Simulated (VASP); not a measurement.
# Mg7Te (F-43m) in VASP: relaxation of cell and atoms with PBE

Aim: the relaxation of cell and atoms of Mg7Te with PBE.

All numbers are computed with VASP 6.6.1; they aren't measurements. Logs are shortened: lines on timing, memory, paths and dates and some standing lists are left out, and cuts for length are marked.

## Step 1: The cell of the first run

It takes space group F-43m (No. 216, cubic). The conventional cell has a = 8.758 Å, b = 8.758 Å, c = 8.758 Å, α = 90.00°, β = 90.00°, γ = 90.00°. Mg (site symmetry 2mm) has 1 Te at 2.22 Å within 2.9 Å. Mg (site symmetry -43m) has 12 Mg at 3.10 Å and 4 Te at 3.79 Å within 4.1 Å. Te (site symmetry -43m) has 6 Mg at 2.22 Å within 2.9 Å.

The cell was generated, and may not be a known phase.

## Step 2: Relaxation of cell and atoms, PBE

INCAR

```
SYSTEM = Mg7Te
PREC = Accurate
ENCUT = 600
EDIFF = 1E-7
ISMEAR = 0
SIGMA = 0.2
LREAL = .False.
LASPH = .True.
NELM = 120
ALGO = Normal
ISIF = 3
LWAVE = .False.
LCHARG = .False.
GGA = PE
IBRION = 2
NSW = 36
EDIFFG = -0.08
GGA_COMPAT = .False.
NELMIN = 4
```

KPOINTS

```
regular mesh
0
Gamma
  3 3 3
  0 0 0
```

POSCAR

```
Mg7Te
1.0
    0.0000000000      4.3789885300      4.3789885300
    4.3789885300      0.0000000000      4.3789885300
    4.3789885300      4.3789885300      0.0000000000
Mg Te
7 1
Direct
    0.5030327600      0.9969672400      0.9969672400
    0.9969672400      0.5030327600      0.5030327600
    0.9969672400      0.5030327600      0.9969672400
    0.5030327600      0.9969672400      0.5030327600
    0.9969672400      0.9969672400      0.5030327600
    0.5030327600      0.5030327600      0.9969672400
    0.5000000000      0.5000000000      0.5000000000
    0.2500000000      0.2500000000      0.2500000000
```

Potentials or basis: VASP PAW PBE potentials, release 64 (Mg, Te).

On the command line:

```sh
> cat potpaw_PBE.64/Mg/POTCAR potpaw_PBE.64/Te/POTCAR > POTCAR
> mpirun -np 1 vasp_std > vasp.out
```

OUTCAR:

```text
SYSTEM = Mg7Te
   PREC = Accurate
   ENCUT = 600
   EDIFF = 1E-7
   ISMEAR = 0
   LREAL = .False.
   LASPH = .True.
   NELM = 120
   ISIF = 3
   GGA = PE
   IBRION = 2
   NSW = 36
   EDIFFG = -0.08
   NELMIN = 4

 ion  position               nearest neighbor table
   1  0.503  0.997  0.997-   8 2.22   4 3.06   5 3.06   6 3.06   3 3.06   7 3.10   7 3.10   6 3.13
                             4 3.13   3 3.13   5 3.13
   2  0.997  0.503  0.503-   8 2.22   4 3.06   5 3.06   6 3.06   3 3.06   7 3.10   7 3.10   6 3.13
                             4 3.13   3 3.13   5 3.13
   3  0.997  0.503  0.997-   8 2.22   2 3.06   5 3.06   6 3.06   1 3.06   7 3.10   7 3.10   6 3.13
                             1 3.13   2 3.13   5 3.13
   4  0.503  0.997  0.503-   8 2.22   2 3.06   5 3.06   6 3.06   1 3.06   7 3.10   7 3.10   6 3.13
                             1 3.13   2 3.13   5 3.13
   5  0.997  0.997  0.503-   8 2.22   2 3.06   3 3.06   4 3.06   1 3.06   7 3.10   7 3.10   2 3.13
                             4 3.13   3 3.13   1 3.13
   6  0.503  0.503  0.997-   8 2.22   2 3.06   3 3.06   4 3.06   1 3.06   7 3.10   7 3.10   4 3.13
                             1 3.13   2 3.13   3 3.13
   7  0.500  0.500  0.500-   2 3.10   4 3.10   6 3.10   1 3.10   3 3.10   6 3.10   1 3.10   4 3.10
                             5 3.10   2 3.10   3 3.10   5 3.10
   8  0.250  0.250  0.250-   1 2.22   2 2.22   3 2.22   4 2.22   5 2.22   6 2.22

  LATTYP: Found a face centered cubic cell.
 ALAT       =     8.7579770600

  Lattice vectors:

 A1 = (   0.0000000000,   4.3789885300,   4.3789885300)
 A2 = (   4.3789885300,   0.0000000000,   4.3789885300)
 A3 = (   4.3789885300,   4.3789885300,   0.0000000000)

Analysis of symmetry for initial positions (statically):
=====================================================================
 Subroutine PRICEL returns:
 Original cell was already a primitive cell.

 Routine SETGRP: Setting up the symmetry group for a
 face centered cubic supercell.

 Subroutine GETGRP returns: Found 24 space group operations
 (whereof 24 operations were pure point group operations)
 out of a pool of 48 trial point group operations.

The static configuration has the point symmetry T_d .

Analysis of symmetry for dynamics (positions and initial velocities):
=====================================================================
 Subroutine PRICEL returns:
 Original cell was already a primitive cell.

 Routine SETGRP: Setting up the symmetry group for a
 face centered cubic supercell.

 Subroutine GETGRP returns: Found 24 space group operations
 (whereof 24 operations were pure point group operations)
 out of a pool of 48 trial point group operations.

The dynamic configuration has the point symmetry T_d .

 Subroutine INISYM returns: Found 24 space group operations
 (whereof 24 operations are pure point group operations),
 and found     1 'primitive' translations

----------------------------------------------------------------------------------------

                                     Primitive cell

  volume of cell :     167.9389

  direct lattice vectors                    reciprocal lattice vectors
     0.000000000  4.378988530  4.378988530    -0.114181619  0.114181619  0.114181619
     4.378988530  0.000000000  4.378988530     0.114181619 -0.114181619  0.114181619
     4.378988530  4.378988530  0.000000000     0.114181619  0.114181619 -0.114181619

  length of vectors
     6.192824969  6.192824969  6.192824969     0.197768365  0.197768365  0.197768365

  position of ions in fractional coordinates (direct lattice)
     0.503032760  0.996967240  0.996967240
     0.996967240  0.503032760  0.503032760
     0.996967240  0.503032760  0.996967240
     0.503032760  0.996967240  0.503032760
     0.996967240  0.996967240  0.503032760
     0.503032760  0.503032760  0.996967240
     0.500000000  0.500000000  0.500000000
     0.250000000  0.250000000  0.250000000

  ion indices of the primitive-cell ions
   primitive index   ion index
                 1           1
                 2           2
                 3           3
                 4           4
                 5           5
                 6           6
                 7           7
                 8           8

----------------------------------------------------------------------------------------

 KPOINTS: regular mesh

Automatic generation of k-mesh.
 Grid dimensions read from file:
 generate k-points for:    3    3    3

 Generating k-lattice:

  Cartesian coordinates                     Fractional coordinates (reciprocal lattice)
    -0.038060540  0.038060540  0.038060540     0.333333333  0.000000000  0.000000000
     0.038060540 -0.038060540  0.038060540     0.000000000  0.333333333  0.000000000
     0.038060540  0.038060540 -0.038060540     0.000000000  0.000000000  0.333333333

  Length of vectors
     0.065922788  0.065922788  0.065922788

  Shift w.r.t. Gamma in fractional coordinates (k-lattice)
     0.000000000  0.000000000  0.000000000

 Subroutine IBZKPT returns following result:
 ===========================================

 Found      4 irreducible k-points:

 Following reciprocal coordinates:
            Coordinates               Weight
  0.000000  0.000000  0.000000      1.000000
  0.333333  0.000000  0.000000      8.000000
  0.333333  0.333333  0.000000      6.000000
 -0.333333  0.333333  0.000000     12.000000
   k-points           NKPTS =      4   k-points in BZ     NKDIM =      4   number of bands    NBANDS=     15
   number of dos      NEDOS =    301   number of ions     NIONS =      8
   total plane-waves  NPLWV = 125000
   dimension x,y,z NGX =    50 NGY =   50 NGZ =   50
   dimension x,y,z NGXF=   100 NGYF=  100 NGZF=  100
   ions per type =               7   1
   NGX,Y,Z   is equivalent  to a cutoff of  13.42, 13.42, 13.42 a.u.
   NGXF,Y,Z  is equivalent  to a cutoff of  26.84, 26.84, 26.84 a.u.
 SYSTEM =  Mg7Te
   PREC   = accura    normal or accurate (medium, high low for compatibility)
   ISTART =      0    job   : 0-new  1-cont  2-samecut
   ICHARG =      2    charge: 1-file 2-atom 10-const
   ISPIN  =      1    spin polarized calculation?
   LNONCOLLINEAR =      F non collinear calculations
   LSORBIT =      F    spin-orbit coupling
   LASPH  =      T    aspherical Exc in radial PAW
   ENCUT  =  600.0 eV  44.10 Ry    6.64 a.u.  12.37 12.37 12.37*2*pi/ulx,y,z
   NELM   =    120;   NELMIN=  4; NELMDL= -5     # of ELM steps
   EDIFF  = 0.1E-06   stopping-criterion for ELM
   LREAL  =      F    real-space projection
   EDIFFG = -.8E-01   stopping-criterion for IOM
   NSW    =     36    number of steps for IOM
   IBRION =      2    ionic relax: 0-MD 1-quasi-New 2-CG
   NFREE  =      1    steps in history (QN), initial steepest desc. (CG)
   ISIF   =      3    stress and relaxation
   ISYM   =      2    0-nonsym 1-usesym 2-fastsym
   POTIM  = 0.5000    time-step for ionic-motion
   TEBEG  =    0.0;   TEEND  =   0.0 temperature during run
   PSTRESS=    0.0 pullay stress
   NELECT =      20.0000    total number of electrons
   NUPDOWN=      -1.0000    fix difference up-down
   EMIN   =  10.00;   EMAX   =-10.00  energy-range for DOS
   EFERMI =   0.00;   METHOD = LEGACY
   ISMEAR =     0;   SIGMA  =   0.20  broadening in eV -4-tet -1-fermi 0-gaus
   EFERMI_NEDOS =   21; number of points for ismear=-14 and -15
   IALGO  =     38    algorithm
   IMIX   =      4    mixing-type and parameters
     AMIX     =   0.40;   BMIX     =  1.00
     AMIX_MAG =   1.60;   BMIX_MAG =  1.00
  volume/ion in A,a.u.               =      20.99       141.66
  Fermi-wavevector in a.u.,A,eV,Ry     =   0.805442  1.522065  8.826604  0.648737
  Thomas-Fermi vector in A             =   1.913688
   LORBIT       =      0    0 simple, 1 ext, 2 COOP (PROOUT), +10 PAW based schemes
   GGA     = PE    functional components
   LHFCALC =     F    Hartree Fock is set to
   AEXX    =    0.0000 exact exchange contribution
   IVDW    =     0    specifies the selected vdW correction
   LEPSILON=     F    determine dielectric tensor
   LRPA    =     F    only Hartree local field effects (RPA)
 conjugate gradient relaxation of ions
 non-spin polarized calculation
 Gauss-broadening in eV      SIGMA  =   0.20
  energy-cutoff  :      600.00
  volume of cell :      167.94
 maximum number of plane-waves:      5601
 NGX is ok and might be reduce to    50

--------------------------------------- Ionic step        1  -------------------------------------------

 number of electron      20.0000000 magnetization

 Free energy of the ion-electron system (eV)
  ---------------------------------------------------
  ext. energy  EPLUGINS =         0.00000000
  ---------------------------------------------------
  free energy    TOTEN  =        -3.72492279 eV

  energy without entropy =       -3.65809915  energy(sigma->0) =       -3.69151097

------------------------ aborting loop because EDIFF is reached ----------------------------------------

  FORCE on cell =-STRESS in cart. coord.  units (eV):
  Direction    XX          YY          ZZ          XY          YZ          ZX
  --------------------------------------------------------------------------------------
  -------------------------------------------------------------------------------------
  Total       31.5860879     31.5860879     31.5860879      0.0000000      0.0000000      0.0000000
  in kB      301.3387645    301.3387645    301.3387645      0.0000000      0.0000000      0.0000000
  external PRESSURE =     301.3387645 kB  Pullay stress =       0.0000000 kB
[... 237 lines left out ...]
  energy  without entropy=      -12.6273472850  energy(sigma->0) =      -12.65564214

--------------------------------------- Ionic step        7  -------------------------------------------

 number of electron      20.0000001 magnetization

 Free energy of the ion-electron system (eV)
  ---------------------------------------------------
  ext. energy  EPLUGINS =         0.00000000
  ---------------------------------------------------
  free energy    TOTEN  =       -12.68998860 eV

  energy without entropy =      -12.63394355  energy(sigma->0) =      -12.66196608

 E-fermi :   2.3056     XC(G=0):  -7.7369

 val. band max:        2.0356770114   @ k =   0.3333   0.3333   0.0000
 cond. band min:       2.3794898746   @ k =   0.0000   0.0000   0.0000
 fundamental gap:      0.3438128632
 Fermi energy:         2.3055812950

 k-point     1 :       0.0000    0.0000    0.0000
  band No.  band energies     occupation
      1     -10.1621      2.00000
      2      -3.1402      2.00000
      3      -2.3481      2.00000
      4      -2.3481      2.00000
      5      -2.3481      2.00000
      6       0.7782      2.00000
      7       0.7782      2.00000
      8       0.7782      2.00000
      9       0.7849      2.00000
     10       1.4499      2.00000
     11       1.4499      2.00000
     12       1.4499      2.00000
     13       2.3795      0.60124
     14       2.3795      0.60124
     15       3.2544      0.00000

 k-point     2 :       0.3333    0.0000    0.0000
  band No.  band energies     occupation
      1     -10.1488      2.00000
      2      -3.4710      2.00000
      3      -2.3780      2.00000
      4      -2.3780      2.00000
      5      -1.7412      2.00000
      6      -0.7773      2.00000
      7       0.2539      2.00000
      8       0.2539      2.00000
      9       1.2552      2.00000
     10       2.0274      1.95086
     11       2.0274      1.95086
     12       3.2425      0.00000
     13       3.7933      0.00000
     14       3.7933      0.00000
     15       3.9977      0.00000

 k-point     3 :       0.3333    0.3333    0.0000
  band No.  band energies     occupation
      1     -10.1447      2.00000
      2      -3.2759      2.00000
      3      -2.5479      2.00000
      4      -2.5479      2.00000
      5      -2.1230      2.00000
      6      -0.5400      2.00000
      7       0.7212      2.00000
      8       0.7212      2.00000
      9       0.7363      2.00000
     10       2.0357      1.94367
     11       2.9653      0.00000
     12       3.0670      0.00000
     13       3.0670      0.00000
     14       3.7303      0.00000
     15       4.4271      0.00000

 k-point     4 :      -0.3333    0.3333    0.0000
  band No.  band energies     occupation
      1     -10.1402      2.00000
      2      -3.2733      2.00000
      3      -2.8777      2.00000
      4      -2.4854      2.00000
      5      -1.7760      2.00000
      6      -0.6419      2.00000
      7       0.2031      2.00000
      8       0.3779      2.00000
      9       1.5322      2.00000
     10       2.4590      0.27807
     11       2.5843      0.04875
     12       3.0955      0.00000
     13       3.2610      0.00000
     14       4.2054      0.00000
     15       4.5736      0.00000
[... 33 lines left out ...]
  FREE ENERGIE OF THE ION-ELECTRON SYSTEM (eV)
  ---------------------------------------------------
  free  energy   TOTEN  =       -12.6899886044 eV

  energy  without entropy=      -12.6339435502  energy(sigma->0) =      -12.66196608

 reached required accuracy - stopping structural energy minimisation
```

It took 3.5 min on 1 thread of Intel Xeon (Emerald Rapids), shared host; peak memory 0.36 GiB.

What came out:

```
Free energy                           : -12.6900 eV
Relaxed volume                        : 30.19 Å³/atom
Relaxed cell                          : a = 6.990 Å, b = 6.990 Å, c = 6.990 Å, α = 60.00°, β = 60.00°, γ = 60.00°
Space group after relaxing (to 0.1 Å) : F-43m (No. 216)
Energy gained by relaxing             : 1120.6 meV/atom
Ionic steps                           : 7
Pressure after relaxing               : 0.2 GPa
Largest force after relaxing          : 0.054 eV/Å
Band gap on the k mesh                : zero (bands 10 and 11 overlap by 1.01 eV)
```

Forces in eV/Å, atoms in the order of the input:
```
Mg  -0.054  0.000  0.000
Mg   0.054  0.000  0.000
Mg   0.000 -0.054  0.000
Mg   0.000  0.054  0.000
Mg   0.000  0.000 -0.054
Mg   0.000  0.000  0.054
Mg   0.000  0.000  0.000
Te   0.000  0.000  0.000
```

The path:
```tsv
step	energy change (eV)	largest force (eV/Å)	pressure (GPa)	volume (Å³)
1	0.0000	6.8955	30.13	167.94
2	-8.5310	0.2751	-2.61	283.34
3	-8.9300	0.3296	-0.16	244.63
4	-8.9388	0.2088	-0.67	249.83
5	-8.9388	0.2497	-0.50	247.97
6	-8.9590	0.1524	-0.15	244.60
7	-8.9651	0.0540	0.19	241.48
```

Final structure:
```
Mg Te
1.0
     0.00000    4.94257    4.94257
     4.94257    0.00000    4.94257
     4.94257    4.94257    0.00000
Mg Te
7 1
Direct
  0.53455 0.96545 0.96545
  0.96545 0.53455 0.53455
  0.96545 0.53455 0.96545
  0.53455 0.96545 0.53455
  0.96545 0.96545 0.53455
  0.53455 0.53455 0.96545
  0.50000 0.50000 0.50000
  0.25000 0.25000 0.25000
```

Caveat: the k points lie up to 0.37 Å⁻¹ apart in the final cell, too coarse for converged energies and pressures of a metal; the volume moved by over 15 % at a fixed basis, so the end points are rough; spin-orbit coupling is left out, which moves the levels of the heavy elements; the relaxation stopped at a loose force limit of 0.08 eV/Å, so its end isn't a converged minimum.

The gap in the log of VASP goes by the Fermi energy; the results here count the filled bands.